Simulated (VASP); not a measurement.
**Al3Ga5N8: single point with PBEsol+D4**

The system is Al3Ga5N8.

```
Ga Al N
1.0
     6.31311    0.00000    0.00000
     0.00000    5.46731    0.00000
     0.00000    0.00000   10.21765
Ga Al N
10 6 16
Direct
  0.23627 0.17449 0.25383
  0.01439 0.66578 0.25300
  0.77113 0.15157 0.26192
  0.50969 0.63124 0.25472
  0.00762 0.34809 0.01062
  0.49156 0.30235 0.51045
  0.48758 0.31574 0.00022
  0.27165 0.80162 0.49881
  0.24048 0.83372 0.99980
  0.77826 0.83804 0.00809
  0.23165 0.15803 0.74408
  0.98789 0.64956 0.75200
  0.77835 0.18483 0.75533
  0.51620 0.67520 0.74292
  0.00031 0.31965 0.50811
  0.76127 0.83598 0.50433
  0.99821 0.34704 0.19456
  0.98000 0.31275 0.66658
  0.49802 0.32796 0.19898
  0.54027 0.35830 0.69345
  0.25146 0.81017 0.19602
  0.26966 0.85734 0.69603
  0.78648 0.82641 0.19602
  0.77667 0.84450 0.69301
  0.24879 0.17145 0.42956
  0.24004 0.17447 0.92673
  0.00460 0.67339 0.44263
  0.00955 0.68722 0.92257
  0.73807 0.18773 0.43230
  0.73983 0.12379 0.95105
  0.49886 0.66031 0.44633
  0.49968 0.67610 0.93999
```

- Program: VASP 6.6.1
- Task: single point
- Functional: PBEsol
- Dispersion: D4
- Potentials or basis: VASP PAW PBE potentials, release 64 (Ga_d, Al, N)
- Cutoff: 520 eV
- k mesh: 2 × 2 × 2, shifted
- Occupations: fermi-dirac, width 0.05 eV
- Spin: no spin polarisation
- Dipole correction: no
- Further INCAR settings: LREAL = Auto; ALGO = Normal; EDIFF = 1e-06; NBANDS = 136

```json
{
  "Pressure": "4.1 GPa",
  "Largest force": "8.217 eV/Å",
  "Band gap on the k mesh": "3.66 eV",
  "Dispersion energy per atom": "-0.209 eV"
}
```

Forces on the atoms (eV/Å):
```
Ga   1.853 -1.525 -1.448
Ga  -0.052 -0.627  2.313
Ga  -1.811  0.346 -2.881
Ga   0.372  3.766  0.459
Ga  -1.031 -0.612 -1.466
Ga   0.510  1.847 -0.442
Ga   1.331  1.493  0.260
Ga  -3.783  3.100  1.413
Ga   2.597  0.330  0.395
Ga  -2.026 -4.539  1.128
Al   1.478  2.107  0.582
Al   1.849  1.002 -2.568
Al  -4.142 -3.353  1.953
Al  -0.232  1.495  1.933
Al  -0.081  1.157 -7.508
Al  -0.434 -0.045 -0.323
N   -0.099 -1.331 -0.822
N    3.803  2.374  6.886
N    0.428 -3.081 -2.226
N   -2.140 -1.850  0.161
N    2.076  2.343 -1.546
N   -0.412 -3.611 -1.543
N   -3.167  0.456 -0.586
N   -1.595  0.382 -0.875
N   -1.215 -0.687  3.580
N   -0.788 -0.247  0.913
N   -0.353 -1.259  0.950
N   -0.768 -2.613  2.147
N    2.055 -2.023  3.522
N    0.652  7.555 -3.152
N    4.296 -1.241 -0.891
N    0.827 -1.108 -0.319
```

Stress tensor (GPa, compression positive):
```
 2.47 -2.61 -2.11
-2.61  3.02  0.96
-2.11  0.96  6.77
```

Levels at points of the mesh, in eV from the valence-band top:
```tsv
k point	band 112	band 113	band 114	band 115	band 116	band 117
(0.25, 0.25, 0.25)	-0.43	-0.17	-0.03	3.83	3.96	4.35
```

It took 11 min on 1 thread of Intel Xeon 8481C (shared host), peak memory 0.46 GiB.

Caveat: the k points lie up to 0.57 Å⁻¹ apart; the PAW data sets were made with another functional, which shifts forces and pressure a little; a shifted mesh leaves out Γ, where band edges can lie. A k mesh can miss the band edges.
